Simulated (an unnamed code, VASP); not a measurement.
# Ca3SiSe: VASP beside the unnamed code

INCAR

```
ALGO = Normal
EDIFF = 1E-6
EDIFFG = -0.04
ENCUT = 600
GGA = PE
IBRION = 2
ISIF = 3
ISMEAR = 0
LASPH = True
LCHARG = False
LREAL = False
LWAVE = False
NELM = 100
NSW = 90
PREC = Accurate
SIGMA = 0.1
```

The input KPOINTS:

```
k-points
0
Gamma
  3 3 2
```

POSCAR

```
Ca3SiSe
1.0
    5.7622545100      0.0000000000      0.0000000000
   -2.8811272600      4.9902587900      0.0000000000
    0.0000000000      0.0000000000      8.0659605200
Ca Si Se
6 2 2
Direct
    0.5000000000      0.0000000000      0.0000000000
    0.0000000000      0.5000000000      0.0000000000
    0.5000000000      0.5000000000      0.0000000000
    0.5000000000      0.0000000000      0.5000000000
    0.0000000000      0.5000000000      0.5000000000
    0.5000000000      0.5000000000      0.5000000000
    0.0000000000      0.0000000000      0.7726420700
    0.0000000000      0.0000000000      0.2273579300
    0.0000000000      0.0000000000      0.5000000000
    0.0000000000      0.0000000000      0.0000000000
```

Input for the unnamed code:

```yaml
crystal:
  lattice:
    - [5.76225451, 0.0, 0.0]
    - [-2.88112726, 4.99025879, 0.0]
    - [0.0, 0.0, 8.06596052]
  atoms:
    - { symbol: Ca, position: [0.5, 0.0, 0.0] }
    - { symbol: Ca, position: [0.0, 0.5, 0.0] }
    - { symbol: Ca, position: [0.5, 0.5, 0.0] }
    - { symbol: Ca, position: [0.5, 0.0, 0.5] }
    - { symbol: Ca, position: [0.0, 0.5, 0.5] }
    - { symbol: Ca, position: [0.5, 0.5, 0.5] }
    - { symbol: Si, position: [0.0, 0.0, 0.77264207] }
    - { symbol: Si, position: [0.0, 0.0, 0.22735793] }
    - { symbol: Se, position: [0.0, 0.0, 0.5] }
    - { symbol: Se, position: [0.0, 0.0, 0.0] }
basis:
  ecutwfc: 420
kpoints:
  mp_grid: { grid: [3, 3, 2] }
hamiltonian:
  xc: pbe
scf:
  occupations: { method: gaussian, width: 0.1 }
  lower_state_search: "off"
output:
  forces: true
  stress: true
  eigenvalues: true
relax:
  adjacent_minimum: "off"
  f_tol: 0.04
  max_steps: 70
  cell: { stress_tol: 0.4 }
```

Alike in both runs: task relaxation of cell and atoms; functional PBE; k mesh 3 × 3 × 2; occupations gaussian, width 0.1 eV; no spin polarisation.

|  | VASP | unnamed code |
| --- | --- | --- |
| version | VASP 6.6.1 | unnamed code |
| potentials or method | VASP PAW PBE potentials, release 64 (Ca_sv, Si, Se), cutoff 600 eV | scalar-relativistic, plane waves, PAW |
| valence electrons in the cell | 80 | 100 |

The unnamed code gave:

* gap on the k mesh at the Fermi level, each at its own relaxed structure (eV): none
* relaxed volume (Å³/atom): 37.24
* relaxed cell length with the largest relative difference (Å): 9.534

Problem. What did VASP give for the same quantities?

Solution. gap on the k mesh at the Fermi level, each at its own relaxed structure (eV): none; relaxed volume (Å³/atom): 37.29; relaxed cell length with the largest relative difference (Å): 9.546.

A gap of «none» marks a metal or a gap that the smearing closes. VASP's potentials hold 80 valence electrons a cell and the unnamed code's 100, so a difference there can come from the potentials and not from the codes.

The k mesh is coarse, so the values compare programs but aren't converged. Noted on VASP's run: the volume moved by over 15 %.

Run times:

|  | VASP | unnamed code |
| --- | --- | --- |
| wall time | not given | 43 s |
| run on | 1 core | 1 thread |
| processor | Intel Xeon Platinum 8488C (Sapphire Rapids) | Intel Xeon 6975P-C (Granite Rapids) |
| launch command | `mpirun -np 1 vasp_std > vasp.out` | `dft run input.yaml --threads 1 --pin off --max-ram 2560MiB --backend cpu --events-out ev --progress --plain --runs-dir out` |

Each run was timed once on a shared host, so it is rough. The unnamed code's time covers its whole relaxation, of 10 steps. The unnamed code was a development build.
